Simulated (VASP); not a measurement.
Wanted: the native input for a VASP 6.6.1 run.

```
Task                   : single point
Functional             : PBEsol
Potentials or basis    : VASP PAW PBE potentials, release 64 (Al, N)
Cutoff                 : 600 eV
k mesh                 : 9 × 9 × 4
Occupations            : gaussian, width 0.02 eV
Spin                   : no spin polarisation
Dipole correction      : no
Further INCAR settings : ALGO = Normal; EDIFF = 1e-06; NBANDS = 16
```

The structure of AlN lies in POSCAR:

```
AlN
1.0
    3.1449155735      0.0000000000      0.0000000000
   -1.5724577868      2.7235767794      0.0000000000
    0.0000000000      0.0000000000      4.9535078661
Al N
2 2
Direct
    0.3333333333      0.6666666667     -0.0014795330
    0.6666666667      0.3333333333      0.4985204670
    0.3333333333      0.6666666667      0.3834795330
    0.6666666667      0.3333333333      0.8834795330
```

This cell differs from its parent crystal: strained cell.

These files were run (other wordings do the same):

INCAR

```
SYSTEM = AlN
PREC     = Accurate       ! precision mode
ENCUT    = 600            ! plane-wave cutoff, eV
EDIFF    = 1E-6           ! SCF threshold, eV
ISMEAR   = 0              ! smearing method
SIGMA    = 0.02           ! smearing width, eV
LREAL    = .FALSE.        ! projectors in reciprocal space
LASPH    = .TRUE.         ! aspherical terms in the spheres
NELM     = 120            ! most SCF steps
ALGO     = Normal         ! electronic algorithm
ISIF     = 2              ! what is computed and relaxed
LWAVE    = .FALSE.        ! write WAVECAR
LCHARG   = .TRUE.         ! write CHGCAR
GGA      = PS             ! functional
LELF     = .TRUE.         ! ELF
LVHAR    = .TRUE.       
NBANDS   = 16             ! bands
GGA_COMPAT= .FALSE.
```

KPOINTS

```
regular mesh
0
G
  9 9 4
  0 0 0
```

Potentials or basis: VASP PAW PBE potentials, release 64 (Al, N).

Run with:

```bash
$ cat potpaw_PBE.64/Al/POTCAR potpaw_PBE.64/N/POTCAR > POTCAR
$ mpirun -np 1 vasp_std > vasp.out
```

It gave:

The pressure is -3.1 GPa and the band gap on the k mesh is 3.90 eV.

Caveat: the cell differs from its parent crystal (strained cell); the cell stands under tension; the PAW data sets were made with another functional, which shifts forces and pressure a little.

Wall time 43 s on 1 thread of Intel Xeon 8259CL, on a shared host, peak memory 0.18 GiB.
